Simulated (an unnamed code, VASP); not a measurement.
# Zr2OsO6: VASP beside the unnamed code

```xyz
9
Lattice="0.0000 3.6539 3.6539 3.6539 0.0000 3.6539 3.6539 3.6539 0.0000" Properties=species:S:1:pos:R:3 pbc="T T T"
Zr    1.8270    1.8270    1.8270
Zr    5.4809    5.4809    5.4809
Os    0.0000    0.0000    0.0000
O     1.8961    3.6539    3.6539
O     5.4118    3.6539    3.6539
O     3.6539    1.8961    3.6539
O     3.6539    5.4118    3.6539
O     3.6539    3.6539    1.8961
O     3.6539    3.6539    5.4118
```

Change from the starting cell: ordered vacancies on the cation sites of perovskite (Fm-3m, No. 225).

Alike in both runs: functional PBE; k mesh 4 × 4 × 4; occupations gaussian, width 0.1 eV; collinear spin.

The unnamed code relaxed the structure, and its values are those at the end. VASP's run is a single point on that final structure, the one shown.

|  | VASP | unnamed code |
| --- | --- | --- |
| version | VASP 6.6.1 | unnamed code |
| potentials or method | VASP PAW PBE potentials, release 64 (Zr_sv, Os_sv_GW, O) | scalar-relativistic, plane waves, PAW |
| plane-wave cutoff (eV) | 700 | 420 |
| valence electrons in the cell | 76 | 76 |

```csv
,VASP,unnamed code,unnamed code less VASP
gap on the k mesh at the Fermi level (eV),none,none,-
pressure (GPa),0.6,0.0,-0.58
rms of the force components (eV/Å),0.049,0.000,-0.0490
net moment per atom (μB),0.02,0.01,-0.003
size of the moment on the site where the two differ most (μB),0.09,0.05,-0.045
```

Site moments also hang on the region over which each program counts them. A gap of «none» marks a metal or a gap that the smearing closes. With one functional, cell and mesh, what is left measures potentials, basis and numerics. The unnamed code's warnings: seeded moment not kept.

The k mesh is coarse, so the values compare programs but aren't converged. Neither program's run includes spin-orbit coupling.

Time and hardware:

- unnamed code: 148 s of wall time on 1 thread of an AMD EPYC (Zen 3), started by `dft run input.yaml --threads 1 --pin off --max-ram 2560MiB --backend cpu --events-out ev --progress --plain --runs-dir out`.

Each run was timed once on a host shared with other jobs, which can slow it. The unnamed code's time covers its whole relaxation, of 7 steps. The unnamed code was a development build. These times show the scale of the cost.
